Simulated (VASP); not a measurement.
# CoSi (WC type) (P-6m2) in VASP: a series of runs, part 2 of 2

VASP 6.6.1.

### 3 Relaxation of shape and atoms at fixed volume, PBE

This run uses another cell than the first one, of 10.00 Å³/atom.

File INCAR:

```
PREC = Accurate
ENCUT = 600
EDIFF = 1E-7
ISMEAR = -1
SIGMA = 0.05
LREAL = False
LASPH = True
NELM = 120
ALGO = Normal
ISIF = 4
LWAVE = False
LCHARG = False
GGA = PE
IBRION = 2
NSW = 50
EDIFFG = -0.005
GGA_COMPAT = False
NELMIN = 4
```

File KPOINTS:

```
Automatic mesh
0
Gamma
  16 16 14
```

File POSCAR:

```
CoSi
1.0
    3.1240193553      0.0000000000      0.0000000000
   -1.5620096776      2.7054801236      0.0000000000
    0.0000000000      0.0000000000      2.3653050544
Co Si
1 1
Direct
    0.0000000000      0.0000000000      0.0000000000
    0.3333333333      0.6666666667      0.5000000000
```

Potentials or basis: VASP PAW PBE potentials, release 64 (Co, Si).

Run with:

```bash
$ cat potpaw_PBE.64/Co/POTCAR potpaw_PBE.64/Si/POTCAR > POTCAR
$ mpirun -np 1 vasp_std > vasp.out
```

OUTCAR:

```text
PREC = Accurate
   ENCUT = 600
   EDIFF = 1E-7
   ISMEAR = -1
   LREAL = False
   LASPH = True
   NELM = 120
   ISIF = 4
   GGA = PE
   IBRION = 2
   NSW = 50
   EDIFFG = -0.005
   NELMIN = 4

 ion  position               nearest neighbor table
   1  0.000  0.000  0.000-   2 2.16   2 2.16   2 2.16   2 2.16   2 2.16   2 2.16
   2  0.333  0.667  0.500-   1 2.16   1 2.16   1 2.16   1 2.16   1 2.16   1 2.16

  LATTYP: Found a hexagonal cell.
 ALAT       =     3.1240193553
 C/A-ratio  =     0.7571352112

  Lattice vectors:

 A1 = (   3.1240193553,   0.0000000000,   0.0000000000)
 A2 = (  -1.5620096776,   2.7054801236,   0.0000000000)
 A3 = (   0.0000000000,   0.0000000000,   2.3653050544)

Analysis of symmetry for initial positions (statically):
=====================================================================
 Subroutine PRICEL returns:
 Original cell was already a primitive cell.

 Routine SETGRP: Setting up the symmetry group for a
 hexagonal supercell.

 Subroutine GETGRP returns: Found 12 space group operations
 (whereof 12 operations were pure point group operations)
 out of a pool of 24 trial point group operations.

[... 170 lines left out ...]
  -------------------------------------------------------------------------------------
  Total        7.3833303      7.3833303     10.1813107      0.0000000     -0.0000000     -0.0000000
  in kB      591.7219174    591.7219174    815.9603358      0.0000000     -0.0000000     -0.0000000
  external PRESSURE =     666.4680569 kB  Pullay stress =       0.0000000 kB
[... 59 lines left out ...]
--------------------------------------- Ionic step        3  -------------------------------------------

 number of electron      13.0000000 magnetization

 Free energy of the ion-electron system (eV)
  ---------------------------------------------------
  ext. energy  EPLUGINS =         0.00000000
  ---------------------------------------------------
  free energy    TOTEN  =       -12.46421737 eV

  energy without entropy =      -12.45699915  energy(sigma->0) =      -12.46060826

 E-fermi :  13.3840     XC(G=0): -13.1650

 val. band max:       13.3786367726   @ k =   0.1875   0.1875   0.0714
 cond. band min:      13.4079379522   @ k =   0.3125   0.1250   0.5000
 fundamental gap:      0.0293011796
 Fermi energy:        13.3840468289

 k-point     1 :       0.0000    0.0000    0.0000
  band No.  band energies     occupation
      1      -0.8507      2.00000
      2       8.9127      2.00000
      3       9.5586      2.00000
      4       9.5586      2.00000
      5      11.9773      2.00000
      6      11.9773      2.00000
      7      18.6736      0.00000
      8      18.6736      0.00000
      9      20.2568      0.00000
     10      22.0104      0.00000
[... 287 lines left out ...]
 k-point    24 :       0.2500    0.1875    0.0000
  band No.  band energies     occupation
      1       1.8608      2.00000
      2       6.8150      2.00000
      3       8.7598      2.00000
      4      10.8639      2.00000
      5      11.4421      2.00000
      6      11.7587      2.00000
      7      12.4791      2.00000
      8      13.7826      0.00069
      9      22.8003      0.00000
     10      24.8096      0.00000

 [... further k-points ...]
[... 5 lines left out ...]
  --------------------------------------------------------------------------------------
  -------------------------------------------------------------------------------------
  Total        7.7744953      7.7744953      7.7737542      0.0000000      0.0000000      0.0000000
  in kB      623.0710343    623.0710343    623.0116450      0.0000000      0.0000000      0.0000000
  external PRESSURE =     623.0512379 kB  Pullay stress =       0.0000000 kB
[... 17 lines left out ...]
  FREE ENERGIE OF THE ION-ELECTRON SYSTEM (eV)
  ---------------------------------------------------
  free  energy   TOTEN  =       -12.4642173736 eV

  energy  without entropy=      -12.4569991549  energy(sigma->0) =      -12.46060826

 reached required accuracy - stopping structural energy minimisation
```

OSZICAR:

```text
N       E                     dE             d eps       ncg     rms          rms(c)
DAV:   1     0.541005166144E+02    0.54101E+02   -0.64558E+03  4816   0.157E+03
DAV:   2    -0.116060217665E+02   -0.65707E+02   -0.62449E+02  4818   0.242E+02
DAV:   3    -0.138459821224E+02   -0.22400E+01   -0.22133E+01  5602   0.552E+01
[... 27 lines left out ...]
DAV:   3    -0.124644418315E+02    0.24346E-03   -0.26581E-03  5630   0.918E-01    0.126E-01
DAV:   4    -0.124642187836E+02    0.22305E-03   -0.11428E-03  5886   0.604E-01    0.219E-02
DAV:   5    -0.124642176498E+02    0.11338E-05   -0.26440E-05  5480   0.668E-02    0.802E-03
DAV:   6    -0.124642173978E+02    0.25199E-06   -0.18133E-06  7082   0.221E-02    0.206E-03
DAV:   7    -0.124642173736E+02    0.24235E-07   -0.76472E-08  2826   0.556E-03
   3 F= -.12464217E+02 E0= -.12460608E+02  d E =-.523063E-01
```

Run time: 85 s. Hardware: 1 thread of Intel Xeon Platinum 8488C (Sapphire Rapids), shared host; peak memory 0.2 GiB.

What came out:

```
Free energy               : -12.4642 eV
Energy gained by relaxing : 26.2 meV/atom
Ionic steps               : 3
Pressure after relaxing   : 62.3 GPa
Band gap on the k mesh    : zero (an odd number of electrons rules out a gap without spin polarisation)
```

The path:
| step | energy change (eV) | largest force (eV/Å) | pressure (GPa) | volume (Å³) |
| --- | --- | --- | --- | --- |
| 1 | 0.0000 | 0.0000 | 66.65 | 19.99 |
| 2 | -0.0518 | 0.0000 | 61.92 | 19.99 |
| 3 | -0.0523 | 0.0000 | 62.31 | 19.99 |

Final structure:
```
CELL_PARAMETERS angstrom
3.06206 0.00000 0.00000
-1.53103 2.65182 0.00000
0.00000 0.00000 2.46200
ATOMIC_POSITIONS crystal
Co 0.00000 0.00000 0.00000
Si 0.33333 0.66667 0.50000
```

Caveat: the run has no spin polarisation. Spin polarisation is off, so any magnetic state and its effect on volume and gap are missing.

### 4 Relaxation of shape and atoms at fixed volume, PBE

This run uses another cell than the first one, of 11.00 Å³/atom.

INCAR is that of step 3.

File KPOINTS:

```
regular mesh
0
Gamma
  16 16 14
```

File POSCAR:

```
CoSi
1.0
    3.2248630607      0.0000000000      0.0000000000
   -1.6124315304      2.7928133343      0.0000000000
    0.0000000000      0.0000000000      2.4416573747
Co Si
1 1
Direct
    0.0000000000      0.0000000000      0.0000000000
    0.3333333333      0.6666666667      0.5000000000
```

Run with:

```bash
$ cat potpaw_PBE.64/Co/POTCAR potpaw_PBE.64/Si/POTCAR > POTCAR
$ mpirun -np 1 vasp_std > vasp.out
```

Wall time 84 s (1 thread of Intel Xeon Platinum 8488C (Sapphire Rapids), shared host); peak memory 0.2 GiB.

Results (log left out):

* Free energy: -13.0196 eV
* Energy gained by relaxing: 7.6 meV/atom
* Ionic steps: 3
* Pressure after relaxing: 29.0 GPa
* Band gap on the k mesh: zero (an odd number of electrons rules out a gap without spin polarisation)

The path:
| step | energy change (eV) | largest force (eV/Å) | pressure (GPa) | volume (Å³) |
| --- | --- | --- | --- | --- |
| 1 | 0.0000 | 0.0000 | 30.83 | 21.99 |
| 2 | -0.0153 | 0.0000 | 29.00 | 21.99 |
| 3 | -0.0153 | 0.0000 | 29.03 | 21.99 |

Final structure:
```xyz
2
Lattice="3.1894 0.0000 0.0000 -1.5947 2.7621 0.0000 0.0000 0.0000 2.4962" Properties=species:S:1:pos:R:3 pbc="T T T"
Co   -1.5947    2.7621    0.0000
Si    0.0000    1.8414    1.2481
```

Levels at points of the mesh, in eV from the Fermi level:
| k point | band 2 | band 3 | band 4 | band 5 | band 6 | band 7 | band 8 | band 9 | band 10 |
| --- | --- | --- | --- | --- | --- | --- | --- | --- | --- |
| (0.00, 0.00, 0.00) | -3.86 | -3.46 | -3.46 | -1.12 | -1.12 | 4.65 | 4.65 | 6.54 | 8.04 |
| (0.50, 0.00, 0.00) | -7.41 | -3.78 | -1.88 | -1.64 | -1.24 | -1.10 | 0.21 | 6.51 | 11.48 |
| (0.00, 0.00, 0.50) | -7.76 | -3.25 | -3.25 | -2.38 | -2.38 | 0.76 | 7.18 | 7.18 | 11.63 |
| (0.50, 0.00, 0.50) | -5.73 | -3.85 | -3.26 | -1.61 | -1.29 | -0.69 | 3.11 | 3.13 | 6.93 |

Caveat: the run has no spin polarisation.

### 5 Summary

| cell | gap on the mesh (eV) | pressure (GPa) |
| --- | --- | --- |
| relaxed from a = 3.016, b = 3.016, c = 2.284 Å, angles 90.0, 90.0, 120.0°, 2 atoms | none | 114.1 |
| relaxed from a = 3.124, b = 3.124, c = 2.365 Å, angles 90.0, 90.0, 120.0°, 2 atoms | none | 62.3 |
| relaxed from a = 3.225, b = 3.225, c = 2.442 Å, angles 90.0, 90.0, 120.0°, 2 atoms | none | 29.0 |

Alike in all rows: task relaxation of shape and atoms at fixed volume; level PBE; potentials or basis VASP PAW PBE potentials, release 64 (Co, Si); no spin polarisation; k mesh 16 × 16 × 14; cutoff (eV) 600; smearing fermi-dirac 0.05 eV.

Caveats: the run has no spin polarisation.

Total energies depend on the potentials used, so only differences within one code and one set of settings carry meaning.
